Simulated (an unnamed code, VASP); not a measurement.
**GeSb4Te7 in VASP and in the unnamed code**

File INCAR:

```
  ALGO = Normal
  EDIFF = 1E-6
  ENCUT = 520
  ISIF = 2
  ISMEAR = -1
  LASPH = True
  LCHARG = True
  LELF = True
  LREAL = False
  LVHAR = True
  LWAVE = False
  NBANDS = 50
  NELM = 100
  PREC = Accurate
  SIGMA = 0.05
```

File KPOINTS:

```
k-points
0
Gamma
  7 7 2
```

Contents of POSCAR:

```
GeSb4Te7
1.0
    4.2893002584      0.0000000000      0.0000000000
   -2.1446501292      3.7146429882      0.0000000000
    0.0000000000      0.0000000000     24.6377784500
Te Sb Ge
7 4 1
Direct
    0.0000000000      0.0000000000      0.2810217100
    0.0000000000      0.0000000000      0.0000000000
    0.3333333333      0.6666666667      0.5686057000
    0.6666666667      0.3333333333      0.4313943000
    0.0000000000      0.0000000000      0.7189782900
    0.6666666667      0.3333333333      0.1502681300
    0.3333333333      0.6666666667      0.8497318700
    0.6666666667      0.3333333333      0.6502485000
    0.3333333333      0.6666666667      0.0811013800
    0.3333333333      0.6666666667      0.3497515000
    0.6666666667      0.3333333333      0.9188986200
    0.0000000000      0.0000000000      0.5000000000
```

The input input.yaml:

```yaml
crystal:
  lattice:
    - [4.2893002584, 0.0, 0.0]
    - [-2.1446501292, 3.7146429882, 0.0]
    - [0.0, 0.0, 24.63777845]
  atoms:
    - { symbol: Te, position: [0.0, 0.0, 0.28102171] }
    - { symbol: Te, position: [0.0, 0.0, 0.0] }
    - { symbol: Te, position: [0.3333333333, 0.6666666667, 0.5686057] }
    - { symbol: Te, position: [0.6666666667, 0.3333333333, 0.4313943] }
    - { symbol: Te, position: [0.0, 0.0, 0.71897829] }
    - { symbol: Te, position: [0.6666666667, 0.3333333333, 0.15026813] }
    - { symbol: Te, position: [0.3333333333, 0.6666666667, 0.84973187] }
    - { symbol: Sb, position: [0.6666666667, 0.3333333333, 0.6502485] }
    - { symbol: Sb, position: [0.3333333333, 0.6666666667, 0.08110138] }
    - { symbol: Sb, position: [0.3333333333, 0.6666666667, 0.3497515] }
    - { symbol: Sb, position: [0.6666666667, 0.3333333333, 0.91889862] }
    - { symbol: Ge, position: [0.0, 0.0, 0.5] }
hamiltonian:
  xc: lda
  pseudopotentials: { kind: paw }
kpoints:
  mp_grid: { grid: [7, 7, 2] }
  band_path:
    path:
      - [[0.0, 0.0, 0.0], [0.5, 0.0, 0.0], [0.3333333333, 0.3333333333, 0.0], [0.0, 0.0, 0.0], [0.0, 0.0, 0.5], [0.5, 0.0, 0.5], [0.3333333333, 0.3333333333, 0.5], [0.0, 0.0, 0.5]]
      - [[0.5, 0.0, 0.5], [0.5, 0.0, 0.0]]
      - [[0.3333333333, 0.3333333333, 0.0], [0.3333333333, 0.3333333333, 0.5]]
    npoints: 10
scf:
  occupations: { method: fermi_dirac, width: 0.05 }
  n_extra_bands: 30
output:
  forces: true
  stress: true
  eigenvalues: true
  fatbands: true
```

Alike in both runs: functional LDA; k mesh 7 × 7 × 2; occupations fermi-dirac, width 0.05 eV; no spin polarisation.

```csv
,VASP,unnamed code
version,VASP 6.6.1,unnamed code
potentials or method,"VASP PAW LDA potentials, release 64 (Te, Sb, Ge_d)",unnamed-code PAW
plane-wave cutoff (eV),520,420
valence electrons in the cell,76,186
task,single point,band structure
```

The unnamed code gave:

* gap on the k mesh at the Fermi level (eV): 0.36
* least direct gap on the mesh (eV): 0.36
* pressure (GPa): -2.7
* traceless stress, the component that is largest in VASP (GPa): -0.16
* rms of the force components (eV/Å): 0.038

Question: Estimate VASP's values.

Answer: gap on the k mesh at the Fermi level (eV): 0.35; least direct gap on the mesh (eV): 0.35; pressure (GPa): -2.6; traceless stress, the component that is largest in VASP (GPa): -0.14; rms of the force components (eV/Å): 0.029.

LDA's correlation is that of Perdew and Zunger in VASP and of Perdew and Wang (1992) in the unnamed code. Atom by atom the forces differ by 0.019 eV/Å (rms over components). VASP's potentials hold 76 valence electrons a cell and the unnamed code's 186, so a difference there can come from the potentials and not from the codes.

Neither program's run includes spin-orbit coupling.

Cost of the runs:

- unnamed code: 129 s of wall time on 4 threads of an Arm Neoverse V1, started by `dft run input.yaml --threads 4 --pin off --max-ram 11264MiB --backend cpu --events-out ev --progress --plain --runs-dir out`.

Each run was timed once on a host shared with other jobs, which can slow it. A run may also have computed things that aren't shown. The unnamed code was a development build. These times show the scale of the cost.
